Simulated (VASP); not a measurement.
# Li3Mn (P6_3/mmc) in VASP: notebook

Li3Mn is run at these levels: PBE; tasks: single point.

All numbers are computed with VASP 6.6.1; they aren't measurements. Logs are shortened: lines on timing, memory, paths and dates and some standing lists are left out, and cuts for length are marked.

## Step 1: The cell of the first run

Symmetry: P6_3/mmc, No. 194, hexagonal system. Conventional cell: a = 4.675 Å, b = 4.675 Å, c = 8.293 Å, α = 90.00°, β = 90.00°, γ = 120.00°. Within 3.6 Å of Li (site symmetry -6m2) lie 3 Mn at 2.70 Å and 6 Li at 3.03 Å. Li (site symmetry 3m) has 7 Li at 2.75 to 3.04 Å and 4 Mn at 2.77 to 3.03 Å within 3.6 Å. Mn (site symmetry -6m2) has 11 Li at 2.70 to 3.03 Å within 3.6 Å.

## Step 2: Single point, PBE, collinear spin, ferromagnetic start

Input file INCAR:

```
SYSTEM = Li3Mn
PREC = Accurate
ENCUT = 750
EDIFF = 1E-6
ISMEAR = 0
SIGMA = 0.1
LREAL = .FALSE.
LASPH = .TRUE.
NELM = 200
ALGO = Normal
ISIF = 2
LWAVE = .FALSE.
LCHARG = .FALSE.
ISPIN = 2
MAGMOM = 0 0 0 0 0 0 3.87 3.87
LORBIT = 11
LMAXMIX = 4
GGA = PE
NBANDS = 36
GGA_COMPAT = .FALSE.
```

Input file KPOINTS:

```
Automatic mesh
0
G
  6 6 4
  0 0 0
```

Input file POSCAR:

```
Li3Mn
1.0
    4.6753633908      0.0000000000      0.0000000000
   -2.3376816954      4.0489834683      0.0000000000
    0.0000000000      0.0000000000      8.2932068187
Li Mn
6 2
Direct
    0.0000000000      0.0000000000      0.2500000000
    0.0000000000      0.0000000000      0.7500000000
    0.3333333333      0.6666666667      0.5844984383
    0.6666666667      0.3333333333      0.0844984383
    0.3333333333      0.6666666667      0.9155015617
    0.6666666667      0.3333333333      0.4155015617
    0.3333333333      0.6666666667      0.2500000000
    0.6666666667      0.3333333333      0.7500000000
```

Potentials or basis: VASP PAW PBE potentials, release 64 (Li_sv, Mn_pv).

The run is started by

```sh
$ cat potpaw_PBE.64/Li_sv/POTCAR potpaw_PBE.64/Mn_pv/POTCAR > POTCAR
$ mpirun -np 1 vasp_std > vasp.out
```

OUTCAR:

```text
SYSTEM = Li3Mn
   PREC = Accurate
   ENCUT = 750
   EDIFF = 1E-6
   ISMEAR = 0
   LREAL = .FALSE.
   LASPH = .TRUE.
   NELM = 200
   ISIF = 2
   ISPIN = 2
   LORBIT = 11
   GGA = PE

 ion  position               nearest neighbor table
   1  0.000  0.000  0.250-   7 2.70   7 2.70   7 2.70
   2  0.000  0.000  0.750-   8 2.70   8 2.70   8 2.70
   3  0.333  0.667  0.584-   7 2.77
   4  0.667  0.333  0.084-   8 2.77
   5  0.333  0.667  0.916-   7 2.77
   6  0.667  0.333  0.416-   8 2.77
   7  0.333  0.667  0.250-   1 2.70   1 2.70   1 2.70   5 2.77   3 2.77
   8  0.667  0.333  0.750-   2 2.70   2 2.70   2 2.70   6 2.77   4 2.77

  LATTYP: Found a hexagonal cell.
 ALAT       =     4.6753633908
 C/A-ratio  =     1.7738101032

  Lattice vectors:

 A1 = (   4.6753633908,   0.0000000000,   0.0000000000)
 A2 = (  -2.3376816954,   4.0489834683,   0.0000000000)
 A3 = (   0.0000000000,   0.0000000000,   8.2932068187)

Analysis of symmetry for initial positions (statically):
=====================================================================
 Subroutine PRICEL returns:
 Original cell was already a primitive cell.

 Routine SETGRP: Setting up the symmetry group for a
 hexagonal supercell.

 Subroutine GETGRP returns: Found 24 space group operations
 (whereof 12 operations were pure point group operations)
 out of a pool of 24 trial point group operations.

The static configuration has the point symmetry D_3d.
 The point group associated with its full space group is D_6h.

Analysis of symmetry for dynamics (positions and initial velocities):
=====================================================================
 Subroutine PRICEL returns:
 Original cell was already a primitive cell.

 Routine SETGRP: Setting up the symmetry group for a
 hexagonal supercell.

 Subroutine GETGRP returns: Found 24 space group operations
 (whereof 12 operations were pure point group operations)
 out of a pool of 24 trial point group operations.

The dynamic configuration has the point symmetry D_3d.
 The point group associated with its full space group is D_6h.

Analysis of structural, dynamic, and magnetic symmetry:
=====================================================================
 Subroutine PRICEL returns:
 Original cell was already a primitive cell.

 Routine SETGRP: Setting up the symmetry group for a
 hexagonal supercell.

 Subroutine GETGRP returns: Found 24 space group operations
 (whereof 12 operations were pure point group operations)
 out of a pool of 24 trial point group operations.

The overall configuration has the point symmetry D_3d.
 The point group associated with its full space group is D_6h.

 Subroutine INISYM returns: Found 24 space group operations
 (whereof 12 operations are pure point group operations),
 and found     1 'primitive' translations

----------------------------------------------------------------------------------------

                                     Primitive cell

  volume of cell :     156.9943

  direct lattice vectors                    reciprocal lattice vectors
     4.675363391  0.000000000  0.000000000     0.213887118  0.123487785  0.000000000
    -2.337681695  4.048983468  0.000000000     0.000000000  0.246975570  0.000000000
     0.000000000  0.000000000  8.293206819     0.000000000  0.000000000  0.120580618

  length of vectors
     4.675363391  4.675363391  8.293206819     0.246975570  0.246975570  0.120580618

  position of ions in fractional coordinates (direct lattice)
     0.000000000  0.000000000  0.250000000
     0.000000000  0.000000000  0.750000000
     0.333333333  0.666666667  0.584498438
     0.666666667  0.333333333  0.084498438
     0.333333333  0.666666667  0.915501562
     0.666666667  0.333333333  0.415501562
     0.333333333  0.666666667  0.250000000
     0.666666667  0.333333333  0.750000000

  ion indices of the primitive-cell ions
   primitive index   ion index
                 1           1
                 2           2
                 3           3
                 4           4
                 5           5
                 6           6
                 7           7
                 8           8

----------------------------------------------------------------------------------------

 KPOINTS: Automatic mesh

Automatic generation of k-mesh.
 Grid dimensions read from file:
 generate k-points for:    6    6    4

 Generating k-lattice:

  Cartesian coordinates                     Fractional coordinates (reciprocal lattice)
     0.035647853  0.020581297  0.000000000     0.166666667  0.000000000  0.000000000
     0.000000000  0.041162595  0.000000000     0.000000000  0.166666667  0.000000000
     0.000000000  0.000000000  0.030145154     0.000000000  0.000000000  0.250000000

  Length of vectors
     0.041162595  0.041162595  0.030145154

  Shift w.r.t. Gamma in fractional coordinates (k-lattice)
     0.000000000  0.000000000  0.000000000

 Subroutine IBZKPT returns following result:
 ===========================================

 Found     21 irreducible k-points:

 Following reciprocal coordinates:
            Coordinates               Weight
  0.000000  0.000000  0.000000      1.000000
  0.166667  0.000000  0.000000      6.000000
  0.333333  0.000000  0.000000      6.000000
  0.500000  0.000000  0.000000      3.000000
  0.166667  0.166667  0.000000      6.000000
  0.333333  0.166667  0.000000     12.000000
[... 13 lines left out ...]
  0.333333  0.166667  0.500000     12.000000
  0.333333  0.333333  0.500000      2.000000
   k-points           NKPTS =     21   k-points in BZ     NKDIM =     21   number of bands    NBANDS=     36
   number of dos      NEDOS =    301   number of ions     NIONS =      8
   total plane-waves  NPLWV = 141120
   dimension x,y,z NGX =    42 NGY =   42 NGZ =   80
   dimension x,y,z NGXF=    84 NGYF=   84 NGZF=  160
   ions per type =               6   2
   NGX,Y,Z   is equivalent  to a cutoff of  14.93, 14.93, 16.04 a.u.
   NGXF,Y,Z  is equivalent  to a cutoff of  29.87, 29.87, 32.07 a.u.
 SYSTEM =  Li3Mn
   PREC   = accura    normal or accurate (medium, high low for compatibility)
   ISTART =      0    job   : 0-new  1-cont  2-samecut
   ICHARG =      2    charge: 1-file 2-atom 10-const
   ISPIN  =      2    spin polarized calculation?
   LNONCOLLINEAR =      F non collinear calculations
   LSORBIT =      F    spin-orbit coupling
   LASPH  =      T    aspherical Exc in radial PAW
   ENCUT  =  750.0 eV  55.12 Ry    7.42 a.u.  10.44 10.44 18.52*2*pi/ulx,y,z
   NELM   =    200;   NELMIN=  2; NELMDL= -5     # of ELM steps
   EDIFF  = 0.1E-05   stopping-criterion for ELM
   LREAL  =      F    real-space projection
   EDIFFG = 0.1E-04   stopping-criterion for IOM
   NSW    =      0    number of steps for IOM
   IBRION =     -1    ionic relax: 0-MD 1-quasi-New 2-CG
   NFREE  =      0    steps in history (QN), initial steepest desc. (CG)
   ISIF   =      2    stress and relaxation
   ISYM   =      2    0-nonsym 1-usesym 2-fastsym
   POTIM  = 0.5000    time-step for ionic-motion
   TEBEG  =    0.0;   TEEND  =   0.0 temperature during run
   PSTRESS=    0.0 pullay stress
   NELECT =      44.0000    total number of electrons
   NUPDOWN=      -1.0000    fix difference up-down
   EMIN   =  10.00;   EMAX   =-10.00  energy-range for DOS
   EFERMI =   0.00;   METHOD = LEGACY
   ISMEAR =     0;   SIGMA  =   0.10  broadening in eV -4-tet -1-fermi 0-gaus
   EFERMI_NEDOS =   21; number of points for ismear=-14 and -15
   IALGO  =     38    algorithm
   IMIX   =      4    mixing-type and parameters
     AMIX     =   0.40;   BMIX     =  1.00
     AMIX_MAG =   1.60;   BMIX_MAG =  1.00
  volume/ion in A,a.u.               =      19.62       132.43
  Fermi-wavevector in a.u.,A,eV,Ry     =   1.071349  2.024557 15.616622  1.147789
  Thomas-Fermi vector in A             =   2.207087
   LORBIT       =     11    0 simple, 1 ext, 2 COOP (PROOUT), +10 PAW based schemes
   GGA     = PE    functional components
   LHFCALC =     F    Hartree Fock is set to
   AEXX    =    0.0000 exact exchange contribution
   IVDW    =     0    specifies the selected vdW correction
   LEPSILON=     F    determine dielectric tensor
   LRPA    =     F    only Hartree local field effects (RPA)
 spin polarized calculation
 Gauss-broadening in eV      SIGMA  =   0.10
  energy-cutoff  :      750.00
  volume of cell :      156.99
 maximum number of plane-waves:      7346
 NGX is ok and might be reduce to    42
   NGX = 21   NGY = 21   NGZ = 37

 number of electron      43.9999982 magnetization       8.2367334

 Free energy of the ion-electron system (eV)
  ---------------------------------------------------
  ext. energy  EPLUGINS =         0.00000000
  ---------------------------------------------------
  free energy    TOTEN  =       -25.94444648 eV

  energy without entropy =      -25.89740174  energy(sigma->0) =      -25.92092411

 E-fermi :   1.7261     XC(G=0):  -7.9820

 val. band max:        1.7177911498   @ k =   0.0000   0.0000   0.5000
 cond. band min:       1.7336639009   @ k =   0.1667   0.0000   0.0000
 fundamental gap:      0.0158727511
 Fermi energy:         1.7261338378

 spin component 1

 k-point     1 :       0.0000    0.0000    0.0000
  band No.  band energies     occupation
      1     -48.7917      1.00000
      2     -48.7915      1.00000
      3     -48.6950      1.00000
      4     -48.6950      1.00000
      5     -48.6950      1.00000
      6     -48.6950      1.00000
[... 26 lines left out ...]
     33       6.4049      0.00000
     34       6.5377      0.00000

 k-point     2 :       0.1667    0.0000    0.0000
  band No.  band energies     occupation
      1     -48.7917      1.00000
      2     -48.7916      1.00000
      3     -48.6951      1.00000
      4     -48.6951      1.00000
      5     -48.6950      1.00000
      6     -48.6950      1.00000
[... 695 lines left out ...]
 k-point    21 :       0.3333    0.3333    0.5000
  band No.  band energies     occupation
      1     -48.7916      1.00000
      2     -48.7916      1.00000
      3     -48.6953      1.00000
      4     -48.6953      1.00000
      5     -48.6952      1.00000
      6     -48.6952      1.00000
[... 26 lines left out ...]
     33       6.4958      0.00000
     34       6.4958      0.00000
 Fermi energy:         1.7261338378

 spin component 2

 k-point     1 :       0.0000    0.0000    0.0000
  band No.  band energies     occupation
      1     -44.5715      1.00000
      2     -44.5677      1.00000
      3     -44.5387      1.00000
      4     -44.5387      1.00000
      5     -44.5387      1.00000
      6     -44.5387      1.00000
[... 26 lines left out ...]
     33       6.9576      0.00000
     34       7.2052      0.00000

 k-point     2 :       0.1667    0.0000    0.0000
  band No.  band energies     occupation
      1     -44.5712      1.00000
      2     -44.5678      1.00000
      3     -44.5507      1.00000
      4     -44.5506      1.00000
      5     -44.5387      1.00000
      6     -44.5387      1.00000
[... 695 lines left out ...]
 k-point    21 :       0.3333    0.3333    0.5000
  band No.  band energies     occupation
      1     -44.5693      1.00000
      2     -44.5693      1.00000
      3     -44.5678      1.00000
      4     -44.5678      1.00000
      5     -44.5400      1.00000
      6     -44.5400      1.00000
[... 26 lines left out ...]
     33       7.0790      0.00000
     34       7.0790      0.00000
 [bands above 34 left out]

------------------------ aborting loop because EDIFF is reached ----------------------------------------

  FORCE on cell =-STRESS in cart. coord.  units (eV):
  Direction    XX          YY          ZZ          XY          YZ          ZX
  --------------------------------------------------------------------------------------
  -------------------------------------------------------------------------------------
  Total       -0.0741020     -0.0741020      0.0676985      0.0000000      0.0000000      0.0000000
  in kB       -0.7562351     -0.7562351      0.6908847      0.0000000      0.0000000      0.0000000
  external PRESSURE =      -0.2738618 kB  Pullay stress =       0.0000000 kB

 VOLUME and BASIS-vectors are now :
 -----------------------------------------------------------------------------
  energy-cutoff  :      750.00
  volume of cell :      156.99
      direct lattice vectors                 reciprocal lattice vectors
     4.675363391  0.000000000  0.000000000     0.213887118  0.123487785  0.000000000
    -2.337681695  4.048983468  0.000000000     0.000000000  0.246975570  0.000000000
     0.000000000  0.000000000  8.293206819     0.000000000  0.000000000  0.120580618

 POSITION                                       TOTAL-FORCE (eV/Angst)
 -----------------------------------------------------------------------------------
      0.00000      0.00000      2.07330         0.000000     -0.000000     -0.000000
      0.00000      0.00000      6.21991        -0.000000      0.000000     -0.000000
     -0.00000      2.69932      4.84737         0.000000      0.000000     -0.002084
      2.33768      1.34966      0.70076        -0.000000      0.000000     -0.002084
     -0.00000      2.69932      7.59244         0.000000     -0.000000      0.002084
      2.33768      1.34966      3.44584         0.000000      0.000000      0.002084
     -0.00000      2.69932      2.07330        -0.000000     -0.000000      0.000000
      2.33768      1.34966      6.21991         0.000000      0.000000      0.000000
 -----------------------------------------------------------------------------------
    total drift:                               -0.000000      0.000000     -0.000000

  FREE ENERGIE OF THE ION-ELECTRON SYSTEM (eV)
  ---------------------------------------------------
  free  energy   TOTEN  =       -25.9444464767 eV

  energy  without entropy=      -25.8974017379  energy(sigma->0) =      -25.92092411

 total charge

# of ion       s       p       d       tot
------------------------------------------
    1        2.033   0.053   0.000   2.086
    2        2.033   0.053   0.000   2.086
    3        2.035   0.049   0.000   2.084
    4        2.035   0.049   0.000   2.084
    5        2.035   0.049   0.000   2.084
    6        2.035   0.049   0.000   2.084
    7        0.376   6.109   4.895  11.381
    8        0.376   6.109   4.895  11.381
--------------------------------------------------
tot         12.957  12.522   9.791  35.270

 magnetization (x)

# of ion       s       p       d       tot
------------------------------------------
    1       -0.001  -0.003   0.000  -0.004
    2       -0.001  -0.003   0.000  -0.004
    3       -0.005  -0.008   0.000  -0.013
    4       -0.005  -0.008   0.000  -0.013
    5       -0.005  -0.008   0.000  -0.013
    6       -0.005  -0.008   0.000  -0.013
    7        0.062   0.024   3.933   4.019
    8        0.062   0.024   3.933   4.019
--------------------------------------------------
tot          0.102   0.010   7.865   7.977
```

Wall time 9.8 min (1 thread of Intel Xeon 8259CL, shared host); peak memory 0.65 GiB.

Results:

* Free energy: -25.9444 eV
* Pressure: 0.0 GPa
* Net moment: 8.24 μB per cell
* Site moments: Li -0.00, -0.01 (each value once); Mn +4.02 μB
* Valence electrons inside the program's atomic spheres: Li 2.09, 2.08 (each value once); Mn 11.38

Forces in eV/Å, atoms in the order of the input:
```
Li   0.000  0.000  0.000
Li   0.000  0.000  0.000
Li   0.000  0.000 -0.002
Li   0.000  0.000 -0.002
Li   0.000  0.000  0.002
Li   0.000  0.000  0.002
Mn   0.000  0.000  0.000
Mn   0.000  0.000  0.000
```

Stress tensor (GPa, compression positive):
```
-0.08  0.00  0.00
 0.00 -0.08  0.00
 0.00  0.00  0.07
```

(Part 1 of 2 ends here.)
